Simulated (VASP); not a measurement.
# Hf2Nb (Fd-3m) in VASP: notebook, part 2 of 2

VASP 6.6.1. Earlier steps stand in the parts before.

### 4 Relaxation of cell and atoms, PBE

The input, INCAR:

```
ALGO = Fast ; EDIFF = 1E-6
EDIFFG = -0.01 ; ENCUT = 600
GGA = PE ; IBRION = 2
ISIF = 3 ; ISMEAR = 0
LASPH = T ; LCHARG = F
LREAL = F ; LWAVE = F
NELM = 60 ; NSW = 100
PREC = Accurate ; SIGMA = 0.1
```

The input, KPOINTS:

```
k-points
0
Gamma
  8 8 8
```

The input, POSCAR:

```
Hf2Nb
1.0
    0.0000000000      3.9997022372      3.9997022372
    3.9997022372      0.0000000000      3.9997022372
    3.9997022372      3.9997022372      0.0000000000
Hf Nb
4 2
Direct
    0.1250000000      0.1250000000      0.1250000000
    0.6250000000      0.1250000000      0.1250000000
    0.1250000000      0.1250000000      0.6250000000
    0.1250000000      0.6250000000      0.1250000000
    0.5000000000      0.5000000000      0.5000000000
    0.7500000000      0.7500000000      0.7500000000
```

Potentials or basis: VASP PAW PBE potentials, release 64 (Hf_pv, Nb_sv).

Run with:

```bash
cat potpaw_PBE.64/Hf_pv/POTCAR potpaw_PBE.64/Nb_sv/POTCAR > POTCAR
mpirun -np 1 vasp_std > vasp.out
```

OUTCAR:

```text
EDIFF = 1E-6
   EDIFFG = -0.01
   ENCUT = 600
   GGA = PE
   IBRION = 2
   ISIF = 3
   ISMEAR = 0
   LASPH = T
   LREAL = F
   NELM = 60
   NSW = 100
   PREC = Accurate

 ion  position               nearest neighbor table
   1  0.125  0.125  0.125-   2 2.83   3 2.83   4 2.83   3 2.83   4 2.83   2 2.83   6 3.32   5 3.32
                             6 3.32   5 3.32   6 3.32   5 3.32
   2  0.625  0.125  0.125-   1 2.83   3 2.83   4 2.83   1 2.83   3 2.83   4 2.83   6 3.32   5 3.32
                             5 3.32   6 3.32   5 3.32   6 3.32
   3  0.125  0.125  0.625-   1 2.83   1 2.83   2 2.83   4 2.83   4 2.83   2 2.83   6 3.32   5 3.32
                             6 3.32   5 3.32   6 3.32   5 3.32
   4  0.125  0.625  0.125-   1 2.83   3 2.83   1 2.83   2 2.83   3 2.83   2 2.83   6 3.32   5 3.32
                             6 3.32   5 3.32   5 3.32   6 3.32
   5  0.500  0.500  0.500-   1 3.32   1 3.32   1 3.32   2 3.32   3 3.32   4 3.32   4 3.32   2 3.32
                             4 3.32   3 3.32   3 3.32   2 3.32
   6  0.750  0.750  0.750-   2 3.32   3 3.32   4 3.32   1 3.32   1 3.32   1 3.32   2 3.32   4 3.32
                             3 3.32   2 3.32   3 3.32   4 3.32

  LATTYP: Found a face centered cubic cell.
 ALAT       =     7.9994044744

  Lattice vectors:

 A1 = (   0.0000000000,   3.9997022372,   3.9997022372)
 A2 = (   3.9997022372,   0.0000000000,   3.9997022372)
 A3 = (   3.9997022372,   3.9997022372,   0.0000000000)

Analysis of symmetry for initial positions (statically):
=====================================================================
 Subroutine PRICEL returns:
 Original cell was already a primitive cell.

 Routine SETGRP: Setting up the symmetry group for a
 face centered cubic supercell.

 Subroutine GETGRP returns: Found 48 space group operations
 (whereof 24 operations were pure point group operations)
 out of a pool of 48 trial point group operations.

The static configuration has the point symmetry T_d .
 The point group associated with its full space group is O_h .

[... 150 lines left out ...]
   LEPSILON=     F    determine dielectric tensor
   LRPA    =     F    only Hartree local field effects (RPA)
 conjugate gradient relaxation of ions
 non-spin polarized calculation
 RMM-DIIS sequential band-by-band and
 Gauss-broadening in eV      SIGMA  =   0.10
  energy-cutoff  :      600.00
  volume of cell :      127.97
 maximum number of plane-waves:      4314
 NGX is ok and might be reduce to    48

--------------------------------------- Ionic step        1  -------------------------------------------

 number of electron      66.0000005 magnetization

 Free energy of the ion-electron system (eV)
  ---------------------------------------------------
  ext. energy  EPLUGINS =         0.00000000
  ---------------------------------------------------
  free energy    TOTEN  =       -57.02805063 eV

  energy without entropy =      -56.96012438  energy(sigma->0) =      -56.99408751

------------------------ aborting loop because EDIFF is reached ----------------------------------------

  FORCE on cell =-STRESS in cart. coord.  units (eV):
  Direction    XX          YY          ZZ          XY          YZ          ZX
  --------------------------------------------------------------------------------------
  -------------------------------------------------------------------------------------
  Total       -0.0918642     -0.0918642     -0.0918642     -0.0000000     -0.0000000      0.0000000
  in kB       -1.1501224     -1.1501224     -1.1501224     -0.0000000     -0.0000000      0.0000000
  external PRESSURE =      -1.1501224 kB  Pullay stress =       0.0000000 kB
[... 67 lines left out ...]
--------------------------------------- Ionic step        3  -------------------------------------------

 number of electron      66.0000005 magnetization

 Free energy of the ion-electron system (eV)
  ---------------------------------------------------
  ext. energy  EPLUGINS =         0.00000000
  ---------------------------------------------------
  free energy    TOTEN  =       -57.02810479 eV

  energy without entropy =      -56.96031017  energy(sigma->0) =      -56.99420748

 E-fermi :   6.0486     XC(G=0): -11.5287

 val. band max:        6.0484961023   @ k =   0.2500   0.2500   0.0000
 cond. band min:       6.0593123694   @ k =   0.5000   0.3750   0.1250
 fundamental gap:      0.0108162672
 Fermi energy:         6.0486410676

 k-point     1 :       0.0000    0.0000    0.0000
  band No.  band energies     occupation
      1     -48.6407      2.00000
      2     -48.6223      2.00000
      3     -25.1553      2.00000
      4     -24.6557      2.00000
      5     -24.6557      2.00000
      6     -24.6557      2.00000
[... 997 lines left out ...]
     38       7.5534      0.00000
     39       7.5649      0.00000

 [... further k-points ...]

------------------------ aborting loop because EDIFF is reached ----------------------------------------

  FORCE on cell =-STRESS in cart. coord.  units (eV):
  Direction    XX          YY          ZZ          XY          YZ          ZX
  --------------------------------------------------------------------------------------
  -------------------------------------------------------------------------------------
  Total        0.0223175      0.0223175      0.0223175      0.0000000      0.0000000      0.0000000
  in kB        0.2796973      0.2796973      0.2796973      0.0000000      0.0000000      0.0000000
  external PRESSURE =       0.2796973 kB  Pullay stress =       0.0000000 kB
[... 21 lines left out ...]
  FREE ENERGIE OF THE ION-ELECTRON SYSTEM (eV)
  ---------------------------------------------------
  free  energy   TOTEN  =       -57.0281047932 eV

  energy  without entropy=      -56.9603101654  energy(sigma->0) =      -56.99420748

 reached required accuracy - stopping structural energy minimisation
```

OSZICAR:

```text
N       E                     dE             d eps       ncg     rms          rms(c)
DAV:   1     0.567430933070E+03    0.56743E+03   -0.39738E+04  2262   0.187E+03
[... 53 lines left out ...]
DAV:   1    -0.570287676782E+02   -0.72594E-03   -0.19426E-02  3078   0.111E+00    0.283E-01
RMM:   2    -0.570282350003E+02    0.53268E-03   -0.22749E-03  2923   0.308E-01    0.134E-01
RMM:   3    -0.570281289215E+02    0.10608E-03   -0.46331E-04  2690   0.107E-01    0.743E-02
RMM:   4    -0.570281044645E+02    0.24457E-04   -0.24156E-04  3116   0.875E-02    0.299E-02
RMM:   5    -0.570281041164E+02    0.34818E-06   -0.67732E-05  3361   0.381E-02    0.207E-02
RMM:   6    -0.570281050195E+02   -0.90313E-06   -0.18265E-05  2583   0.167E-02    0.238E-02
RMM:   7    -0.570281047932E+02    0.22626E-06   -0.34951E-06  1758   0.112E-02
   3 F= -.57028105E+02 E0= -.56994207E+02  d E =-.541629E-04
```

Run time: 24 min. Hardware: 1 thread of Intel Xeon 6975P-C (Granite Rapids), shared host; peak memory 0.44 GiB.

What came out:

```
Free energy                           : -57.0281 eV
Relaxed volume                        : 21.31 Å³/atom
Relaxed cell                          : a = 5.655 Å, b = 5.655 Å, c = 5.655 Å, α = 60.00°, β = 60.00°, γ = 60.00°
Space group after relaxing (to 0.1 Å) : Fd-3m (No. 227)
Energy gained by relaxing             : 0.0 meV/atom
Ionic steps                           : 3
Pressure after relaxing               : 0.0 GPa
Band gap on the k mesh                : zero (bands 33 and 34 overlap by 0.45 eV)
```

Final structure:
```yaml
crystal:
  lattice:
    - [0.00000, 3.99834, 3.99834]
    - [3.99834, 0.00000, 3.99834]
    - [3.99834, 3.99834, 0.00000]
  atoms:
    - { symbol: Hf, position: [0.12500, 0.12500, 0.12500] }
    - { symbol: Hf, position: [0.62500, 0.12500, 0.12500] }
    - { symbol: Hf, position: [0.12500, 0.12500, 0.62500] }
    - { symbol: Hf, position: [0.12500, 0.62500, 0.12500] }
    - { symbol: Nb, position: [0.50000, 0.50000, 0.50000] }
    - { symbol: Nb, position: [0.75000, 0.75000, 0.75000] }
```

Levels at points of the mesh, in eV from the Fermi level:
```csv
k point,band 30,band 31,band 32,band 33,band 34,band 35,band 36,band 37
"(0.00, 0.00, 0.00)",-0.54,-0.34,-0.34,0.12,0.12,0.12,1.57,1.57
"(0.50, 0.00, 0.00)",-0.58,0.07,0.09,0.09,0.21,0.21,0.44,1.12
"(0.50, 0.50, 0.00)",-1.01,-0.71,-0.71,-0.32,-0.32,0.54,0.54,1.67
```

Caveat: spin-orbit coupling is left out, which moves the levels of the heavy elements.

### 5 The runs side by side

```tsv
task	cell	k mesh	cutoff (eV)	gap on the mesh (eV)	pressure (GPa)	relaxed volume (Å³/atom)
single point	a = 5.660 Å, angles 60.0°, 6 atoms	8 × 8 × 8	520	none	-0.3	-
relaxation of cell and atoms	relaxed from a = 5.394 Å, angles 60.0°, 6 atoms	4 × 4 × 4	600	none	-0.2	21.32
relaxation of cell and atoms	relaxed from a = 5.656 Å, angles 60.0°, 6 atoms	8 × 8 × 8	600	none	0.0	21.31
```

Alike in all rows: level PBE; potentials or basis VASP PAW PBE potentials, release 64 (Hf_pv, Nb_sv); no spin polarisation; smearing gaussian 0.1 eV.

Caveats: spin-orbit coupling is left out, which moves the levels of the heavy elements; the volume moved by over 15 % at a fixed basis, so the end points are rough (at least some runs).

Total energies depend on the potentials used, so only differences within one code and one set of settings carry meaning.

The gap in the log of VASP goes by the Fermi energy; the results here count the filled bands.